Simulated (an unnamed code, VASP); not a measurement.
Two plane-wave programs on Ta2Sn3

```
CELL_PARAMETERS angstrom
7.43455 0.00000 0.00000
0.00000 7.43455 0.00000
0.00000 0.00000 3.95587
ATOMIC_POSITIONS crystal
Ta 0.36035 0.86035 0.00000
Ta 0.63965 0.13965 0.00000
Ta 0.13965 0.36035 0.00000
Ta 0.86035 0.63965 0.00000
Sn 0.84488 0.34488 0.50000
Sn 0.15512 0.65512 0.50000
Sn 0.34488 0.15512 0.50000
Sn 0.65512 0.84488 0.50000
Sn 0.00000 0.00000 0.00000
Sn 0.50000 0.50000 0.00000
```

Alike in both runs: functional PBE; k mesh 4 × 4 × 8; occupations gaussian, width 0.1 eV; no spin polarisation.

The unnamed code relaxed the structure, and its values are those at the end. VASP's run is a single point on that final structure, the one shown.

```csv
,VASP,unnamed code
version,VASP 6.6.1,unnamed code
potentials or method,"VASP PAW PBE potentials, release 64 (Ta_pv, Sn_d)","scalar-relativistic, plane waves, PAW"
plane-wave cutoff (eV),520,420
valence electrons in the cell,128,136
```

|  | VASP | unnamed code | unnamed code less VASP |
| --- | --- | --- | --- |
| gap on the k mesh at the Fermi level (eV) | none | none | - |
| pressure (GPa) | 0.0 | 0.0 | 0.00 |

A gap of «none» marks a metal or a gap that the smearing closes. VASP's potentials hold 128 valence electrons a cell and the unnamed code's 136, so a difference there can come from the potentials and not from the codes.

Neither program's run includes spin-orbit coupling.

Time and hardware:

|  | unnamed code | VASP |
| --- | --- | --- |
| wall time | 5.1 min | not given |
| run on | 1 thread | 1 core |
| processor | Intel Xeon at 2.7 GHz | virtual AMD Turin |
| launch command | `dft run input.yaml --threads 1 --pin off --max-ram 2560MiB --backend cpu --events-out ev --progress --plain --runs-dir out` | `mpirun -np 1 vasp_std > vasp.out` |

Each run was timed once on a host shared with other jobs, which can slow it. The unnamed code's time covers its whole relaxation, of 6 steps. The unnamed code was a development build. These times show the scale of the cost.
